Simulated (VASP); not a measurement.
# Si64N (a cell with a defect) in VASP: single point with PBEsol

Aim: the single point of Si64N (a cell with a defect) with PBEsol.

All numbers are computed with VASP 6.6.1; they aren't measurements. Logs are shortened: lines on timing, memory, paths and dates and some standing lists are left out, and cuts for length are marked.

## Step 1: The cell of the first run

The cell holds a defect, 65 atoms: a = 10.866 Å, b = 10.866 Å, c = 10.866 Å, α = 90.00°, β = 90.00°, γ = 90.00°.

## Step 2: Single point, PBEsol

INCAR

```
SYSTEM = Si64N
PREC = Accurate
ENCUT = 520
EDIFF = 1E-6
ISMEAR = -1
SIGMA = 0.05
LREAL = Auto
LASPH = .TRUE.
NELM = 120
ALGO = Normal
ISIF = 2
LWAVE = .FALSE.
LCHARG = .TRUE.
GGA = PS
LELF = .TRUE.
LVHAR = .TRUE.
NELECT = 260.0
NBANDS = 168
GGA_COMPAT = .FALSE.
```

KPOINTS

```
regular mesh
0
G
  1 1 1
  0 0 0
```

POSCAR

```
Si64N
1.0
   10.8655790000      0.0000000000      0.0000000000
    0.0000000000     10.8655790000      0.0000000000
    0.0000000000      0.0000000000     10.8655790000
Si N
64 1
Direct
    0.0016860000      0.0004430000      0.0045400000
    0.9988910000      0.9984120000      0.4988790000
    0.9991740000      0.5016530000      0.0007020000
    0.9846110000      0.5255410000      0.5144440000
    0.4989300000      0.0026980000      0.9991360000
    0.4923840000      0.0006840000      0.4961800000
    0.5059900000      0.4998000000      0.9928340000
    0.4985430000      0.5015690000      0.4998310000
    0.1240240000      0.1302730000      0.1276720000
    0.1284020000      0.1187970000      0.6234040000
    0.1246040000      0.6259050000      0.1260970000
    0.1291780000      0.6337230000      0.6293600000
    0.6235130000      0.1307260000      0.1211080000
    0.6177440000      0.1178200000      0.6253410000
    0.6237620000      0.6254330000      0.1240330000
    0.6201620000      0.6340490000      0.6200070000
    0.2493230000      0.2526630000      0.9999900000
    0.2448580000      0.2537960000      0.5017130000
    0.2512270000      0.7493950000      0.0014750000
    0.2501130000      0.7519810000      0.4978810000
    0.7514090000      0.2534410000      0.9955600000
    0.7362150000      0.2326720000      0.4872680000
    0.7474230000      0.7519710000      0.0007250000
    0.7450400000      0.7586270000      0.4954850000
    0.3740660000      0.3789900000      0.1240770000
    0.3741080000      0.3767140000      0.6245070000
    0.3741270000      0.8779750000      0.1245300000
    0.3730190000      0.8760930000      0.6240410000
    0.8741120000      0.3766840000      0.1246160000
    0.8706140000      0.3178970000      0.6240930000
    0.8736970000      0.8760310000      0.1238080000
    0.8741260000      0.8754620000      0.6246130000
    0.2486980000      0.0027020000      0.2493680000
    0.2537700000      0.0009760000      0.7518740000
    0.2429770000      0.5000820000      0.2558210000
    0.2501270000      0.5016880000      0.7494720000
    0.7459560000      0.0010870000      0.2430920000
    0.7483770000      0.9984280000      0.7493630000
    0.7494500000      0.5015140000      0.2490520000
    0.7648940000      0.5255070000      0.7344190000
    0.3703890000      0.1306980000      0.3741890000
    0.3769680000      0.1303360000      0.8747030000
    0.3736260000      0.6256220000      0.3742200000
    0.3758140000      0.6256800000      0.8749100000
    0.8749920000      0.1183130000      0.3687950000
    0.8730820000      0.1180980000      0.8795340000
    0.8695710000      0.6342160000      0.3704930000
    0.8790300000      0.6336720000      0.8798140000
    0.9971830000      0.2539040000      0.2530280000
    0.0092830000      0.2346810000      0.7604520000
    0.9993280000      0.7531720000      0.2472540000
    0.0027640000      0.7578540000      0.7532430000
    0.4977540000      0.2529160000      0.2484240000
    0.5023210000      0.2536550000      0.7475700000
    0.4973460000      0.7502750000      0.2477380000
    0.4967080000      0.7532360000      0.7496790000
    0.1090610000      0.3809010000      0.3894960000
    0.1247080000      0.3786540000      0.8751720000
    0.1249270000      0.8761380000      0.3734570000
    0.1288550000      0.8793230000      0.8790820000
    0.6232230000      0.3779050000      0.3737380000
    0.6397540000      0.3801870000      0.8588730000
    0.6199020000      0.8803110000      0.3702070000
    0.6230290000      0.8760490000      0.8753610000
    0.8741130000      0.4751140000      0.6236940000
```

Potentials or basis: VASP PAW PBE potentials, release 64 (Si, N).

Started as:

```sh
$ cat potpaw_PBE.64/Si/POTCAR potpaw_PBE.64/N/POTCAR > POTCAR
$ mpirun -np 1 vasp_gam > vasp.out
```

OUTCAR:

```text
SYSTEM = Si64N
   PREC = Accurate
   ENCUT = 520
   EDIFF = 1E-6
   ISMEAR = -1
   LREAL = Auto
   LASPH = .TRUE.
   NELM = 120
   ISIF = 2
   GGA = PS
   NELECT = 260.0

 ion  position               nearest neighbor table
   1  0.002  0.000  0.005-  46 2.33  31 2.33  60 2.35   9 2.36
   2  0.999  0.998  0.499-  32 2.34  59 2.34  45 2.35  10 2.35
   3  0.999  0.502  0.001-  48 2.34  29 2.35  58 2.35  11 2.35
   4  0.985  0.526  0.514-  65 1.78  47 2.32  12 2.33  57 2.48  30 2.84
   5  0.499  0.003  0.999-  42 2.35  64 2.35  13 2.35  27 2.35
   6  0.492  0.001  0.496-  14 2.33  28 2.33  63 2.35  41 2.35
   7  0.506  0.500  0.993-  44 2.35  15 2.35  25 2.41  62 2.43
   8  0.499  0.502  0.500-  26 2.35  61 2.35  43 2.35  16 2.35
   9  0.124  0.130  0.128-  33 2.35  17 2.36   1 2.36  49 2.36
  10  0.128  0.119  0.623-  34 2.33  50 2.34  18 2.35   2 2.35
[... 17 lines left out ...]
  28  0.373  0.876  0.624-   6 2.33  34 2.33  56 2.33  20 2.34
  29  0.874  0.377  0.125-  39 2.35   3 2.35  49 2.35  21 2.35
  30  0.871  0.318  0.624-  65 1.71  22 2.28  50 2.30  40 2.80   4 2.84
  31  0.874  0.876  0.124-   1 2.33  51 2.33  37 2.34  23 2.34
  32  0.874  0.875  0.625-   2 2.34  38 2.34  52 2.35  24 2.36
  33  0.249  0.003  0.249-   9 2.35  59 2.35  41 2.35  27 2.35
  34  0.254  0.001  0.752-  10 2.33  28 2.33  60 2.35  42 2.36
  35  0.243  0.500  0.256-  11 2.35  43 2.35  25 2.41  57 2.43
  36  0.250  0.502  0.749-  12 2.34  26 2.35  58 2.35  44 2.35
  37  0.746  0.001  0.243-  31 2.34  45 2.34  63 2.35  13 2.35
  38  0.748  0.998  0.749-  32 2.34  64 2.34  14 2.35  46 2.35
  39  0.749  0.502  0.249-  29 2.35  61 2.35  15 2.35  47 2.35
  40  0.765  0.526  0.734-  65 1.78  16 2.33  48 2.33  62 2.48  30 2.80
  41  0.370  0.131  0.374-   6 2.35  33 2.35  53 2.35  18 2.36
  42  0.377  0.130  0.875-   5 2.35  17 2.35  34 2.36  54 2.36
  43  0.374  0.626  0.374-  20 2.34   8 2.35  55 2.35  35 2.35
  44  0.376  0.626  0.875-  56 2.34   7 2.35  19 2.35  36 2.35
  45  0.875  0.118  0.369-  37 2.34  22 2.34   2 2.35  49 2.35
  46  0.873  0.118  0.880-   1 2.33  50 2.34  21 2.35  38 2.35
[... 16 lines left out ...]
  63  0.620  0.880  0.370-  24 2.33   6 2.35  37 2.35  55 2.35
  64  0.623  0.876  0.875-  38 2.34  23 2.35   5 2.35  56 2.35
  65  0.874  0.475  0.624-  30 1.71   4 1.78  40 1.78

  LATTYP: Found a simple cubic cell.
 ALAT       =    10.8655790000

  Lattice vectors:

 A1 = (  10.8655790000,   0.0000000000,   0.0000000000)
 A2 = (   0.0000000000,  10.8655790000,   0.0000000000)
 A3 = (   0.0000000000,   0.0000000000,  10.8655790000)

Analysis of symmetry for initial positions (statically):
=====================================================================
 Subroutine PRICEL returns:
 Original cell was already a primitive cell.

 Routine SETGRP: Setting up the symmetry group for a
 simple cubic supercell.

 Subroutine GETGRP returns: Found  1 space group operations
 (whereof  1 operations were pure point group operations)
 out of a pool of 48 trial point group operations.

The static configuration has the point symmetry C_1 .

Analysis of symmetry for dynamics (positions and initial velocities):
=====================================================================
 Subroutine PRICEL returns:
 Original cell was already a primitive cell.

 Routine SETGRP: Setting up the symmetry group for a
 simple cubic supercell.

 Subroutine GETGRP returns: Found  1 space group operations
 (whereof  1 operations were pure point group operations)
 out of a pool of 48 trial point group operations.

The dynamic configuration has the point symmetry C_1 .

 Subroutine INISYM returns: Found  1 space group operations
 (whereof  1 operations are pure point group operations),
 and found     1 'primitive' translations

----------------------------------------------------------------------------------------

                                     Primitive cell

  volume of cell :    1282.7990

  direct lattice vectors                    reciprocal lattice vectors
    10.865579000  0.000000000  0.000000000     0.092033752  0.000000000  0.000000000
     0.000000000 10.865579000  0.000000000     0.000000000  0.092033752  0.000000000
     0.000000000  0.000000000 10.865579000     0.000000000  0.000000000  0.092033752

  length of vectors
    10.865579000 10.865579000 10.865579000     0.092033752  0.092033752  0.092033752

  position of ions in fractional coordinates (direct lattice)
     0.001686000  0.000443000  0.004540000
     0.998891000  0.998412000  0.498879000
     0.999174000  0.501653000  0.000702000
     0.984611000  0.525541000  0.514444000
     0.498930000  0.002698000  0.999136000
     0.492384000  0.000684000  0.496180000
[... 57 lines left out ...]
     0.623029000  0.876049000  0.875361000
     0.874113000  0.475114000  0.623694000

  ion indices of the primitive-cell ions
   primitive index   ion index
                 1           1
                 2           2
                 3           3
                 4           4
                 5           5
                 6           6
[... 57 lines left out ...]
                64          64
                65          65

----------------------------------------------------------------------------------------

 KPOINTS: regular mesh

Automatic generation of k-mesh.
 Grid dimensions read from file:
 generate k-points for:    1    1    1

 Generating k-lattice:

  Cartesian coordinates                     Fractional coordinates (reciprocal lattice)
     0.092033752  0.000000000  0.000000000     1.000000000  0.000000000  0.000000000
     0.000000000  0.092033752  0.000000000     0.000000000  1.000000000  0.000000000
     0.000000000  0.000000000  0.092033752     0.000000000  0.000000000  1.000000000

  Length of vectors
     0.092033752  0.092033752  0.092033752

  Shift w.r.t. Gamma in fractional coordinates (k-lattice)
     0.000000000  0.000000000  0.000000000

 Subroutine IBZKPT returns following result:
 ===========================================

 Found      1 irreducible k-points:

 Following reciprocal coordinates:
            Coordinates               Weight
  0.000000  0.000000  0.000000      1.000000
   k-points           NKPTS =      1   k-points in BZ     NKDIM =      1   number of bands    NBANDS=    168
   number of dos      NEDOS =    301   number of ions     NIONS =     65
   total plane-waves  NPLWV = 592704
   dimension x,y,z NGX =    84 NGY =   84 NGZ =   84
   dimension x,y,z NGXF=   168 NGYF=  168 NGZF=  168
   ions per type =              64   1
   NGX,Y,Z   is equivalent  to a cutoff of  12.85, 12.85, 12.85 a.u.
   NGXF,Y,Z  is equivalent  to a cutoff of  25.70, 25.70, 25.70 a.u.
 SYSTEM =  Si64N
   PREC   = accura    normal or accurate (medium, high low for compatibility)
   ISTART =      0    job   : 0-new  1-cont  2-samecut
   ICHARG =      2    charge: 1-file 2-atom 10-const
   ISPIN  =      1    spin polarized calculation?
   LNONCOLLINEAR =      F non collinear calculations
   LSORBIT =      F    spin-orbit coupling
   LASPH  =      T    aspherical Exc in radial PAW
   ENCUT  =  520.0 eV  38.22 Ry    6.18 a.u.  20.20 20.20 20.20*2*pi/ulx,y,z
   NELM   =    120;   NELMIN=  2; NELMDL= -5     # of ELM steps
   EDIFF  = 0.1E-05   stopping-criterion for ELM
   LREAL  =      T    real-space projection
   EDIFFG = 0.1E-04   stopping-criterion for IOM
   NSW    =      0    number of steps for IOM
   IBRION =     -1    ionic relax: 0-MD 1-quasi-New 2-CG
   NFREE  =      0    steps in history (QN), initial steepest desc. (CG)
   ISIF   =      2    stress and relaxation
   ISYM   =      2    0-nonsym 1-usesym 2-fastsym
   POTIM  = 0.5000    time-step for ionic-motion
   TEBEG  =    0.0;   TEEND  =   0.0 temperature during run
   PSTRESS=    0.0 pullay stress
   NELECT =     260.0000    total number of electrons
   NUPDOWN=      -1.0000    fix difference up-down
   EMIN   =  10.00;   EMAX   =-10.00  energy-range for DOS
   EFERMI =   0.00;   METHOD = LEGACY
   ISMEAR =    -1;   SIGMA  =   0.05  broadening in eV -4-tet -1-fermi 0-gaus
   EFERMI_NEDOS =   21; number of points for ismear=-14 and -15
   IALGO  =     38    algorithm
   IMIX   =      4    mixing-type and parameters
     AMIX     =   0.40;   BMIX     =  1.00
     AMIX_MAG =   1.60;   BMIX_MAG =  1.00
  volume/ion in A,a.u.               =      19.74       133.18
  Fermi-wavevector in a.u.,A,eV,Ry     =   0.961641  1.817238 12.582040  0.924754
  Thomas-Fermi vector in A             =   2.091031
   LORBIT       =      0    0 simple, 1 ext, 2 COOP (PROOUT), +10 PAW based schemes
   GGA     = PS    functional components
   LHFCALC =     F    Hartree Fock is set to
   AEXX    =    0.0000 exact exchange contribution
   IVDW    =     0    specifies the selected vdW correction
   LEPSILON=     F    determine dielectric tensor
   LRPA    =     F    only Hartree local field effects (RPA)
 non-spin polarized calculation
  energy-cutoff  :      520.00
  volume of cell :     1282.80
 maximum number of plane-waves:     17253
 NGX is ok and might be reduce to    84

 number of electron     259.9999996 magnetization

 Free energy of the ion-electron system (eV)
  ---------------------------------------------------
  ext. energy  EPLUGINS =         0.00000000
  ---------------------------------------------------
  free energy    TOTEN  =      -375.15883103 eV

  energy without entropy =     -375.06733845  energy(sigma->0) =     -375.11308474

 E-fermi :   5.9717     XC(G=0):  -9.5519

 val. band max:        5.8547483220   @ k =   0.0000   0.0000   0.0000
 cond. band min:       6.0633235222   @ k =   0.0000   0.0000   0.0000
 fundamental gap:      0.2085752001
 Fermi energy:         5.9717133522

 k-point     1 :       0.0000    0.0000    0.0000
  band No.  band energies     occupation
      1     -10.9544      2.00000
      2      -6.0760      2.00000
      3      -5.1590      2.00000
      4      -5.0825      2.00000
      5      -5.0784      2.00000
      6      -5.0586      2.00000
[... 134 lines left out ...]
    141       6.9317      0.00000
    142       7.1173      0.00000
 [bands above 142 left out]

------------------------ aborting loop because EDIFF is reached ----------------------------------------

  FORCE on cell =-STRESS in cart. coord.  units (eV):
  Direction    XX          YY          ZZ          XY          YZ          ZX
  --------------------------------------------------------------------------------------
  -------------------------------------------------------------------------------------
  Total       -4.1845987      9.2304128     -4.1707860     -0.4830249     -0.7528849      5.6024620
  in kB       -5.2264377     11.5285074     -5.2091861     -0.6032836     -0.9403306      6.9973063
  external PRESSURE =       0.3642946 kB  Pullay stress =       0.0000000 kB

 VOLUME and BASIS-vectors are now :
 -----------------------------------------------------------------------------
  energy-cutoff  :      520.00
  volume of cell :     1282.80
      direct lattice vectors                 reciprocal lattice vectors
    10.865579000  0.000000000  0.000000000     0.092033752  0.000000000  0.000000000
     0.000000000 10.865579000  0.000000000     0.000000000  0.092033752  0.000000000
     0.000000000  0.000000000 10.865579000     0.000000000  0.000000000  0.092033752

 POSITION                                       TOTAL-FORCE (eV/Angst)
 -----------------------------------------------------------------------------------
      0.01832      0.00481      0.04933        -0.057455      0.080828      0.017887
     10.85353     10.84832      5.42061         0.005034      0.045858      0.043259
     10.85660      5.45075      0.00763         0.000233      0.043706      0.003668
     10.69837      5.71031      5.58973         0.059439     -0.012982     -0.061360
      5.42116      0.02932     10.85619         0.024864      0.089827      0.008909
      5.35004      0.00743      5.39128         0.053221      0.059610      0.112194
[... 57 lines left out ...]
      6.76957      9.51878      9.51130        -0.041322     -0.059427     -0.045172
      9.49774      5.16239      6.77680        -0.014744      0.352098     -0.018009
 -----------------------------------------------------------------------------------
    total drift:                               -0.012814      0.019852     -0.002251

  FREE ENERGIE OF THE ION-ELECTRON SYSTEM (eV)
  ---------------------------------------------------
  free  energy   TOTEN  =      -375.1588310338 eV

  energy  without entropy=     -375.0673384523  energy(sigma->0) =     -375.11308474
```

It took 7 min on 1 thread of Intel Xeon (Emerald Rapids), shared host; peak memory 1.1 GiB.

What came out:

| Item | Value |
| --- | --- |
| Free energy | -375.1588 eV |
| Largest force | 0.478 eV/Å |

Forces in eV/Å, atoms in the order of the input:
```
Si  -0.057  0.081  0.018
Si   0.005  0.046  0.043
Si   0.000  0.044  0.004
Si   0.059 -0.013 -0.061
Si   0.025  0.090  0.009
Si   0.053  0.060  0.112
Si  -0.032  0.050  0.059
Si   0.052  0.043  0.031
Si   0.016 -0.045 -0.047
Si   0.044  0.023  0.059
Si  -0.005 -0.079 -0.001
Si  -0.131  0.010  0.012
Si  -0.039 -0.032 -0.009
Si  -0.063  0.029 -0.030
Si  -0.031 -0.081 -0.048
Si   0.012  0.015  0.010
Si   0.044  0.039  0.048
Si   0.003 -0.001  0.072
Si   0.016  0.043  0.017
Si   0.072  0.107  0.090
Si   0.061  0.002  0.006
Si   0.092  0.011  0.084
Si   0.086  0.110  0.078
Si   0.043 -0.018  0.046
Si  -0.032 -0.026 -0.028
Si  -0.020 -0.022 -0.006
Si  -0.011 -0.089 -0.014
Si  -0.021 -0.066 -0.035
Si  -0.007 -0.022 -0.020
Si   0.123 -0.429  0.171
Si  -0.041 -0.066 -0.030
Si  -0.021  0.018 -0.018
Si   0.006  0.095  0.028
Si   0.013  0.086 -0.060
Si   0.050  0.049 -0.018
Si   0.003  0.043  0.003
Si   0.111  0.061  0.060
Si   0.039  0.045  0.009
Si   0.024  0.046  0.051
Si  -0.075 -0.015  0.068
Si  -0.002 -0.033 -0.048
Si  -0.040 -0.050  0.008
Si  -0.039 -0.078 -0.033
Si   0.004 -0.077 -0.005
Si  -0.042  0.027 -0.075
Si   0.049  0.030  0.026
Si   0.007  0.009  0.017
Si   0.010  0.005 -0.144
Si  -0.102 -0.021  0.042
Si  -0.150  0.028 -0.156
Si  -0.034  0.046  0.032
Si   0.019  0.007  0.022
Si  -0.021  0.043 -0.019
Si   0.042 -0.017 -0.099
Si  -0.005  0.011 -0.003
Si   0.031  0.037 -0.032
Si  -0.061 -0.015  0.059
Si  -0.038 -0.116 -0.046
Si  -0.040 -0.064 -0.047
Si  -0.011 -0.129 -0.017
Si  -0.023 -0.052 -0.034
Si   0.084 -0.007 -0.083
Si  -0.055 -0.118 -0.064
Si  -0.041 -0.059 -0.045
N   -0.015  0.352 -0.018
```

Caveat: the k points lie up to 0.58 Å⁻¹ apart; the cell carries a net charge on a neutralising background, which shifts energy and pressure; the cell is charged against a uniform background, so pressure and absolute levels hang on convention; the PAW data sets were made with another functional, which shifts forces and pressure a little.
